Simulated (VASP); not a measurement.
# GaN (P6_3mc) in VASP: vibrations by perturbation theory with LDA

Aim: the vibrations by perturbation theory of GaN with LDA.

All numbers are computed with VASP 6.6.1; they aren't measurements. Logs are shortened: lines on timing, memory, paths and dates and some standing lists are left out, and cuts for length are marked.

## Step 1: The cell of the first run

It takes space group P6_3mc (No. 186, hexagonal). Conventional cell: a = 3.016 Å, b = 3.016 Å, c = 4.925 Å, α = 90.00°, β = 90.00°, γ = 120.00°. Ga (site symmetry 3m) has 4 N at 1.85 Å within 2.4 Å. N (site symmetry 3m) has 4 Ga at 1.85 Å within 2.4 Å.

## Step 2: Vibrations by perturbation theory, LDA

File INCAR:

```
SYSTEM = GaN
PREC     = Accurate       ! precision mode
ENCUT    = 520            ! plane-wave cutoff, eV
EDIFF    = 1E-8           ! SCF threshold, eV
ISMEAR   = 0              ! smearing method
SIGMA    = 0.01           ! smearing width, eV
LREAL    = .FALSE.        ! projectors in reciprocal space
LASPH    = .TRUE.         ! aspherical terms in the spheres
NELM     = 100            ! most SCF steps
ALGO     = Normal         ! electronic algorithm
ISIF     = 2              ! what is computed and relaxed
LWAVE    = .FALSE.        ! write WAVECAR
LCHARG   = .TRUE.         ! write CHGCAR
GGA      = CA             ! functional
NBANDS   = 26             ! bands
IBRION   = 8              ! ionic algorithm
NSW      = 1              ! ionic steps
LEPSILON = .TRUE.         ! dielectric tensor by DFPT
```

File KPOINTS:

```
regular mesh
0
G
  12 12 6
  0 0 0
```

File POSCAR:

```
GaN
1.0
    3.0163051813      0.0000000000      0.0000000000
   -1.5081525907      2.6121969126      0.0000000000
    0.0000000000      0.0000000000      4.9247537448
Ga N
2 2
Direct
    0.3333333333      0.6666666667     -0.0003297975
    0.6666666667      0.3333333333      0.4996702025
    0.3333333333      0.6666666667      0.3753297975
    0.6666666667      0.3333333333      0.8753297975
```

Potentials or basis: VASP PAW LDA potentials, release 64 (Ga_d, N).

Run with:

```console
cat potpaw_LDA.64/Ga_d/POTCAR potpaw_LDA.64/N/POTCAR > POTCAR
mpirun -np 1 vasp_std > vasp.out
```

OUTCAR:

```text
SYSTEM = GaN
   PREC = Accurate
   ENCUT = 520
   EDIFF = 1E-8
   ISMEAR = 0
   LREAL = .FALSE.
   LASPH = .TRUE.
   NELM = 100
   ISIF = 2
   GGA = CA
   IBRION = 8
   NSW = 1
   LEPSILON = .TRUE.

 ion  position               nearest neighbor table
   1  0.333  0.667  1.000-   4 1.85   4 1.85   4 1.85   3 1.85
   2  0.667  0.333  0.500-   3 1.85   3 1.85   3 1.85   4 1.85
   3  0.333  0.667  0.375-   2 1.85   2 1.85   2 1.85   1 1.85
   4  0.667  0.333  0.875-   1 1.85   1 1.85   1 1.85   2 1.85

  LATTYP: Found a hexagonal cell.
 ALAT       =     3.0163051813
 C/A-ratio  =     1.6327107003

  Lattice vectors:

 A1 = (   3.0163051813,   0.0000000000,   0.0000000000)
 A2 = (  -1.5081525907,   2.6121969126,   0.0000000000)
 A3 = (   0.0000000000,   0.0000000000,   4.9247537448)

Analysis of symmetry for initial positions (statically):
=====================================================================
 Subroutine PRICEL returns:
 Original cell was already a primitive cell.

 Routine SETGRP: Setting up the symmetry group for a
 hexagonal supercell.

 Subroutine GETGRP returns: Found 12 space group operations
 (whereof  6 operations were pure point group operations)
 out of a pool of 24 trial point group operations.

The static configuration has the point symmetry C_3v.
 The point group associated with its full space group is C_6v.

Analysis of symmetry for dynamics (positions and initial velocities):
=====================================================================
 Subroutine PRICEL returns:
 Original cell was already a primitive cell.

 Routine SETGRP: Setting up the symmetry group for a
 hexagonal supercell.

 Subroutine GETGRP returns: Found 12 space group operations
 (whereof  6 operations were pure point group operations)
 out of a pool of 24 trial point group operations.

The dynamic configuration has the point symmetry C_3v.
 The point group associated with its full space group is C_6v.

 Subroutine INISYM returns: Found 12 space group operations
 (whereof  6 operations are pure point group operations),
 and found     1 'primitive' translations

----------------------------------------------------------------------------------------

                                     Primitive cell

  volume of cell :      38.8030

  direct lattice vectors                    reciprocal lattice vectors
     3.016305181  0.000000000  0.000000000     0.331531440  0.191409766  0.000000000
    -1.508152591  2.612196913  0.000000000     0.000000000  0.382819532  0.000000000
     0.000000000  0.000000000  4.924753745     0.000000000  0.000000000  0.203055838

  length of vectors
     3.016305181  3.016305181  4.924753745     0.382819532  0.382819532  0.203055838

  position of ions in fractional coordinates (direct lattice)
     0.333333333  0.666666667  0.999670202
     0.666666667  0.333333333  0.499670202
     0.333333333  0.666666667  0.375329798
     0.666666667  0.333333333  0.875329798

  ion indices of the primitive-cell ions
   primitive index   ion index
                 1           1
                 2           2
                 3           3
                 4           4
[... 884 lines left out ...]
     0.47331 -0.00000  0.00000
    -0.00000  0.47331 -0.00000
    -0.00000  0.00000 -0.97152

[... ionic steps 4 to 9 ...]

--------------------------------------- Ionic step       10  -------------------------------------------

------------------------ aborting loop because EDIFF is reached ----------------------------------------

[... ionic steps 11 to 11 ...]

--------------------------------------- Ionic step       12  -------------------------------------------

 Free energy of the ion-electron system (eV)
  ---------------------------------------------------
  ---------------------------------------------------
  free energy    TOTEN  =        -0.25007003 eV

  energy without entropy =       -0.25007003

------------------------ aborting loop because EDIFF is reached ----------------------------------------

 INTERNAL STRAIN TENSOR  FOR ION    3  DIRECTION 3   (eV/Angst):
 -----------------------------------------------------------------------------
    11.17300 -0.00000 -0.00000
    -0.00000 11.17300  0.00000
     0.00000 -0.00000-21.37426

 MACROSCOPIC STATIC DIELECTRIC TENSOR (including local field effects in DFT)
 ------------------------------------------------------
           5.093329    -0.000000     0.000000
          -0.000000     5.093329     0.000000
           0.000000     0.000000     5.257124
 ------------------------------------------------------

 PIEZOELECTRIC TENSOR (including local field effects)  for field in x, y, z        (e  Angst)
          XX          YY          ZZ          XY          YZ          ZX
  --------------------------------------------------------------------------------
  x     0.00000     0.00000     0.00000     0.00000    -0.00000     1.35126
  y     0.00000     0.00000     0.00000    -0.00000     1.35125    -0.00000
  z     1.14630     1.14630    -2.35291    -0.00000     0.00000    -0.00000

 PIEZOELECTRIC TENSOR (including local field effects)  for field in x, y, z        (C/m^2)
          XX          YY          ZZ          XY          YZ          ZX
  --------------------------------------------------------------------------------
  x     0.00000     0.00000     0.00000     0.00000    -0.00000     0.55793
  y     0.00000     0.00000     0.00000    -0.00000     0.55793    -0.00000
  z     0.47331     0.47331    -0.97152    -0.00000     0.00000    -0.00000

 BORN EFFECTIVE CHARGES (including local field effects) (in |e|, cummulative output)
 ---------------------------------------------------------------------------------
 ion    1
    1     2.51891    -0.00000     0.00000
    2    -0.00000     2.51891     0.00000
    3     0.00000     0.00000     2.64547
 ion    2
    1     2.51891    -0.00000     0.00000
    2    -0.00000     2.51891     0.00000
    3     0.00000    -0.00000     2.64547
 ion    3
    1    -2.51891     0.00000     0.00000
    2     0.00000    -2.51891    -0.00000
    3     0.00000     0.00000    -2.64547
 ion    4
    1    -2.51891     0.00000     0.00000
    2     0.00000    -2.51891     0.00000
    3     0.00000    -0.00000    -2.64547

 INTERNAL STRAIN TENSOR FOR ION    4 for displacements in x,y,z  (eV/Angst):
          X           Y           Z          XY          YZ          ZX
  --------------------------------------------------------------------------------
  x    -0.00000     0.00000     0.00000    17.83104    -0.00000    11.08234
  y    17.83104   -17.83104     0.00000     0.00000    11.32392    -0.00000
  z    11.17300    11.17300   -21.37426    -0.00000     0.00000     0.00000

 SECOND DERIVATIVES (NOT SYMMETRIZED)
 ------------------------------------
               1X          1Y          1Z          2X          2Y          2Z          3X          3Y          3Z          4X          4Y          4Z
  1X   -20.565740    0.000000   -0.000000    0.712179   -0.000000   -0.000000    0.398819   -0.000000    0.000000   19.454743   -0.000000    0.000000
  1Y     0.000000  -20.565740    0.000000   -0.000000    0.712179    0.000000   -0.000000    0.398819    0.000000   -0.000000   19.454743   -0.000000
  1Z     0.000000    0.000000  -29.402162    0.000000    0.000000   10.571075   -0.000000    0.000000   13.381895    0.000000   -0.000000    5.449192
  2X     0.712179   -0.000000    0.000000  -20.565740    0.000000    0.000000   19.454743   -0.000000    0.000000    0.398819   -0.000000    0.000000
  2Y    -0.000000    0.712179   -0.000000    0.000000  -20.565740    0.000000   -0.000000   19.454743    0.000000   -0.000000    0.398819   -0.000000
  2Z    -0.000000    0.000000   10.571075    0.000000   -0.000000  -29.402162   -0.000000    0.000000    5.449192    0.000000   -0.000000   13.381895
  3X     0.402285   -0.000000   -0.000000   19.458237   -0.000000    0.000000  -20.790859    0.000000    0.000000    0.930337   -0.000000    0.000000
  3Y    -0.000000    0.402285    0.000000   -0.000000   19.458237   -0.000000    0.000000  -20.790859    0.000000   -0.000000    0.930337    0.000000
  3Z     0.000000    0.000000   13.374576    0.000000   -0.000000    5.494057    0.000000   -0.000000  -26.997115    0.000000   -0.000000    8.128482
  4X    19.458237   -0.000000    0.000000    0.402285   -0.000000    0.000000    0.930337   -0.000000    0.000000  -20.790859    0.000000    0.000000
  4Y    -0.000000   19.458237    0.000000   -0.000000    0.402285   -0.000000   -0.000000    0.930337    0.000000    0.000000  -20.790859   -0.000000
  4Z     0.000000    0.000000    5.494057    0.000000    0.000000   13.374576   -0.000000    0.000000    8.128482   -0.000000    0.000000  -26.997115

 Eigenvectors and eigenvalues of the dynamical matrix
 ----------------------------------------------------

   1 f  =   24.921916 THz   156.589014 2PiTHz  831.305625 cm-1   103.068715 meV
             X         Y         Z           dx          dy          dz
     -0.000000  1.741465  4.923130    -0.000000    0.000000    0.090182
      1.508153  0.870732  2.460753     0.000000   -0.000000   -0.090182
     -0.000000  1.741465  1.848407    -0.000000    0.000000   -0.701333
      1.508153  0.870732  4.310784     0.000000    0.000000    0.701333
[... 71 lines left out ...]
  12 f/i=    0.007385 THz     0.046403 2PiTHz    0.246345 cm-1     0.030543 meV
             X         Y         Z           dx          dy          dz
     -0.000000  1.741465  4.923130    -0.000000    0.000000    0.645387
      1.508153  0.870732  2.460753    -0.000000    0.000000    0.645387
     -0.000000  1.741465  1.848407    -0.000000    0.000000    0.288921
      1.508153  0.870732  4.310784    -0.000000    0.000000    0.288921

--------------------------------------------------------------------------------------------------------

 MACROSCOPIC STATIC DIELECTRIC TENSOR IONIC CONTRIBUTION
 ------------------------------------------------------
           2.980162    -0.000000     0.000000
          -0.000000     2.980162     0.000000
           0.000000     0.000000     3.462793
 ------------------------------------------------------

 ELASTIC MODULI CONTR FROM IONIC RELAXATION (kBar)
 Direction    XX          YY          ZZ          XY          YZ          ZX
 --------------------------------------------------------------------------------
 XX       -1758.1520    665.7844   1044.5462      0.0000      0.0000     -0.0000
 YY         665.7844  -1758.1520   1044.5462      0.0000     -0.0000      0.0000
 ZZ        1044.5462   1044.5462  -1997.6367     -0.0000      0.0000      0.0000
 XY           0.0000      0.0000     -0.0000  -1211.9682     -0.0000     -0.0000
 YZ           0.0000     -0.0000      0.0000      0.0000   -487.0549      0.0000
 ZX          -0.0000      0.0000      0.0000     -0.0000      0.0000   -517.5061
 --------------------------------------------------------------------------------

 PIEZOELECTRIC TENSOR IONIC CONTR  for field in x, y, z        (C/m^2)
          XX          YY          ZZ          XY          YZ          ZX
  --------------------------------------------------------------------------------
  x    -0.00000     0.00000     0.00000     0.00000     0.00000    -1.16856
  y    -0.00000     0.00000     0.00000     0.00000    -1.13366     0.00000
  z    -1.29406    -1.29406     2.47482     0.00000    -0.00000    -0.00000
```

Run time: 37 min. Hardware: 1 thread of Intel Xeon Platinum 8259CL at 2.50GHz (Skylake/Cascade Lake), shared host; peak memory 0.94 GiB.

What came out:

| Quantity | Value |
| --- | --- |
| Electronic dielectric tensor (diagonal) | 5.09, 5.09, 5.26 |
| Born charges (mean of the diagonal) | Ga +2.56; N -2.56 e |
| Highest phonon frequency at Γ, LO-TO splitting left out | 831 cm⁻¹ |

Phonon frequencies in cm⁻¹ (negative: imaginary):
| q point | frequencies |
| --- | --- |
| (0.000, 0.000, 0.000) | 0 0 0 124 124 383 663 681 681 700 700 831 |

Electronic dielectric tensor:
```
5.09 0.00 0.00
0.00 5.09 0.00
0.00 0.00 5.26
```

Born effective charge tensors (e):
atom 1, Ga
```
2.52 0.00 0.00
0.00 2.52 0.00
0.00 0.00 2.65
```
atom 2, Ga
```
2.52 0.00 0.00
0.00 2.52 0.00
0.00 0.00 2.65
```
atom 3, N
```
-2.52  0.00  0.00
 0.00 -2.52  0.00
 0.00  0.00 -2.65
```
atom 4, N
```
-2.52  0.00  0.00
 0.00 -2.52  0.00
 0.00  0.00 -2.65
```

Caveat: the cell stands under pressure or tension, which shifts response properties.
